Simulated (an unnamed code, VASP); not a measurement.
**Mn in VASP and in the unnamed code**

Contents of INCAR:

```
PREC = Accurate ; ENCUT = 520
EDIFF = 1E-7 ; ISMEAR = -1
SIGMA = 0.05 ; LREAL = Auto
LASPH = True ; NELM = 150
ALGO = Normal ; ISIF = 2
LWAVE = False ; LCHARG = False
ISPIN = 2 ; MAGMOM = -2.576 0.69 0.69 -0.225 -0.225 -0.225 -2.576 0.69 0.69 -0.225 -0.225 -0.225 -2.576 0.69 0.69 -0.225 -0.225 -0.225 3.16 -2.576 0.69 0.69 0.69 0.69 0.69 0.69 -0.225 -0.225 -0.225
LORBIT = 11 ; LMAXMIX = 4
GGA = RP ; NBANDS = 212
LUSENCCL = False
```

File KPOINTS:

```
regular mesh
0
Gamma
  4 4 4
```

Contents of POSCAR:

```
Mn
1.0
   -4.3543644463      4.3543644463      4.3543644463
    4.3543644463     -4.3543644463      4.3543644463
    4.3543644463      4.3543644463     -4.3543644463
Mn
29
Direct
    0.3637825020      0.0000000000      0.0000000000
    0.6117470459      0.3230075476      0.0000000000
    0.6117470459      0.0000000000      0.3230075476
    0.8047247867      0.6267931859      0.0000000000
    0.8047247867      1.0000000000      0.6267931859
    0.8220683992      0.1952752133      0.1952752133
    1.0000000000      0.3637825020      0.0000000000
    0.3230075476      0.6117470459      1.0000000000
    1.0000000000      0.6117470459      0.3230075476
    0.6267931859      0.8047247867      0.0000000000
    0.0000000000      0.8047247867      0.6267931859
    0.1952752133      0.8220683992      0.1952752133
    1.0000000000      0.0000000000      0.3637825020
    1.0000000000      0.3230075476      0.6117470459
    0.3230075476      1.0000000000      0.6117470459
    1.0000000000      0.6267931859      0.8047247867
    0.6267931859      0.0000000000      0.8047247867
    0.1952752133      0.1952752133      0.8220683992
    0.0000000000      0.0000000000      1.0000000000
    0.6362174980      0.6362174980      0.6362174980
    0.3882529541      0.3882529541      0.7112605016
    0.7112605016      0.3882529541      0.3882529541
    0.3882529541      0.7112605016      0.3882529541
    0.6769924524      0.6769924524      0.2887394984
    0.2887394984      0.6769924524      0.6769924524
    0.6769924524      0.2887394984      0.6769924524
    0.3732068141      0.3732068141      0.1779316008
    0.1779316008      0.3732068141      0.3732068141
    0.3732068141      0.1779316008      0.3732068141
```

Input for the unnamed code:

```yaml
crystal:
  lattice:
    - [-4.3543644463, 4.3543644463, 4.3543644463]
    - [4.3543644463, -4.3543644463, 4.3543644463]
    - [4.3543644463, 4.3543644463, -4.3543644463]
  atoms:
    - { symbol: Mn, position: [0.363782502, 0.0, 0.0], spin: -2.576 }
    - { symbol: Mn, position: [0.6117470459, 0.3230075476, 0.0], spin: 0.69 }
    - { symbol: Mn, position: [0.6117470459, 0.0, 0.3230075476], spin: 0.69 }
    - { symbol: Mn, position: [0.8047247867, 0.6267931859, 0.0], spin: -0.225 }
    - { symbol: Mn, position: [0.8047247867, 1.0, 0.6267931859], spin: -0.225 }
    - { symbol: Mn, position: [0.8220683992, 0.1952752133, 0.1952752133], spin: -0.225 }
    - { symbol: Mn, position: [1.0, 0.363782502, 0.0], spin: -2.576 }
    - { symbol: Mn, position: [0.3230075476, 0.6117470459, 1.0], spin: 0.69 }
    - { symbol: Mn, position: [1.0, 0.6117470459, 0.3230075476], spin: 0.69 }
    - { symbol: Mn, position: [0.6267931859, 0.8047247867, 0.0], spin: -0.225 }
    - { symbol: Mn, position: [0.0, 0.8047247867, 0.6267931859], spin: -0.225 }
    - { symbol: Mn, position: [0.1952752133, 0.8220683992, 0.1952752133], spin: -0.225 }
    - { symbol: Mn, position: [1.0, 0.0, 0.363782502], spin: -2.576 }
    - { symbol: Mn, position: [1.0, 0.3230075476, 0.6117470459], spin: 0.69 }
    - { symbol: Mn, position: [0.3230075476, 1.0, 0.6117470459], spin: 0.69 }
    - { symbol: Mn, position: [1.0, 0.6267931859, 0.8047247867], spin: -0.225 }
    - { symbol: Mn, position: [0.6267931859, 0.0, 0.8047247867], spin: -0.225 }
    - { symbol: Mn, position: [0.1952752133, 0.1952752133, 0.8220683992], spin: -0.225 }
    - { symbol: Mn, position: [0.0, 0.0, 1.0], spin: 3.16 }
    - { symbol: Mn, position: [0.636217498, 0.636217498, 0.636217498], spin: -2.576 }
    - { symbol: Mn, position: [0.3882529541, 0.3882529541, 0.7112605016], spin: 0.69 }
    - { symbol: Mn, position: [0.7112605016, 0.3882529541, 0.3882529541], spin: 0.69 }
    - { symbol: Mn, position: [0.3882529541, 0.7112605016, 0.3882529541], spin: 0.69 }
    - { symbol: Mn, position: [0.6769924524, 0.6769924524, 0.2887394984], spin: 0.69 }
    - { symbol: Mn, position: [0.2887394984, 0.6769924524, 0.6769924524], spin: 0.69 }
    - { symbol: Mn, position: [0.6769924524, 0.2887394984, 0.6769924524], spin: 0.69 }
    - { symbol: Mn, position: [0.3732068141, 0.3732068141, 0.1779316008], spin: -0.225 }
    - { symbol: Mn, position: [0.1779316008, 0.3732068141, 0.3732068141], spin: -0.225 }
    - { symbol: Mn, position: [0.3732068141, 0.1779316008, 0.3732068141], spin: -0.225 }
hamiltonian:
  xc: rpbe
  pseudopotentials:
    kind: paw
    paw:
      Mn: "pseudopotentials/Mn.paw"
basis:
  ecutwfc: 420
  fft_grid_basis: typed
kpoints:
  mp_grid: { grid: [4, 4, 4], shift: [0, 0, 0] }
magnetization:
  spin_polarized: true
scf:
  occupations: { method: fermi_dirac, width: 0.05 }
```

Alike in both runs: task single point; functional RPBE; k mesh 4 × 4 × 4; occupations fermi-dirac, width 0.05 eV; collinear spin.

|  | VASP | unnamed code |
| --- | --- | --- |
| version | VASP 6.6.1 | unnamed code |
| potentials or method | VASP PAW PBE potentials, release 64 (Mn_pv) | plane waves (420 eV) with PAW, scalar-relativistic |
| plane-wave cutoff (eV) | 520 | 420 |
| valence electrons in the cell | 377 | 435 |

The unnamed code gave:

| Item | Value |
| --- | --- |
| net moment per atom (μB) | 0.05 |
| size of the moment on the site where the two differ most (μB) | 2.57 |

**Question.** Estimate VASP's values.

**Answer.** net moment per atom (μB): 0.06; size of the moment on the site where the two differ most (μB): 0.43.

VASP's potentials were made for PBE, not for RPBE. Site moments also hang on the region over which each program counts them. VASP's potentials hold 377 valence electrons a cell and the unnamed code's 435, so a difference there can come from the potentials and not from the codes.
